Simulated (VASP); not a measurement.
Write the native input for VASP 6.6.1 that does the following.

```
Task                   : single point
Functional             : PBE
Potentials or basis    : VASP PAW PBE potentials, release 64 (Sm_3, Ta_pv, Cl), 4f in core
Cutoff                 : 500 eV
k mesh                 : 6 × 6 × 4
Occupations            : gaussian, width 0.1 eV
Spin                   : no spin polarisation
Dipole correction      : no
Mended                 : yes
Further INCAR settings : ALGO = Normal; EDIFF = 1e-06; NBANDS = 38
```

The structure of SmTa3Cl2 lies in POSCAR:

```
SmTa3Cl2
1.0
    4.8361888763      0.0000000000      0.0000000000
   -2.4180944382      4.1882624244      0.0000000000
    0.0000000000      0.0000000000      6.7004137420
Sm Ta Cl
1 3 2
Direct
    0.6666666667      0.3333333333      0.9486713980
    0.0000000000      0.0000000000      0.5765372644
    0.3333333333      0.6666666667      0.4592693525
    0.6666666667      0.3333333333      0.4855677939
    0.0000000000      0.0000000000      0.9409594438
    0.3333333333      0.6666666667      0.0889947475
```

These files were run (other wordings do the same):

INCAR

```
  PREC = Accurate
  ENCUT = 500
  EDIFF = 1E-6
  ISMEAR = 0
  SIGMA = 0.1
  LREAL = False
  LASPH = True
  NELM = 200
  ALGO = Normal
  ISIF = 2
  LWAVE = False
  LCHARG = True
  GGA = PE
  LELF = True
  LVHAR = True
  NBANDS = 38
  GGA_COMPAT = False
  LMAXMIX = 6
```

KPOINTS

```
Automatic mesh
0
Gamma
  6 6 4
```

Potentials or basis: VASP PAW PBE potentials, release 64 (Sm_3, Ta_pv, Cl), 4f in core.

Run with:

```sh
$ cat potpaw_PBE.64/Sm_3/POTCAR potpaw_PBE.64/Ta_pv/POTCAR potpaw_PBE.64/Cl/POTCAR > POTCAR
$ mpirun -np 1 vasp_std > vasp.out
```

Results of the run:

| Property | Result |
| --- | --- |
| Pressure | 0.0 GPa |
| Largest force | 0.044 eV/Å |
| Band gap on the k mesh | zero (bands 29 and 30 overlap by 0.83 eV) |

Caveat: spin-orbit coupling is left out, which moves the levels of the heavy elements; the 4f electrons are frozen in the core, so they carry no moment and show no levels; the run has no spin polarisation.

Wall time 3.4 min on 1 thread of Intel(R) Xeon(R) 6975P-C (Granite Rapids), on a shared host, peak memory 0.3 GiB.
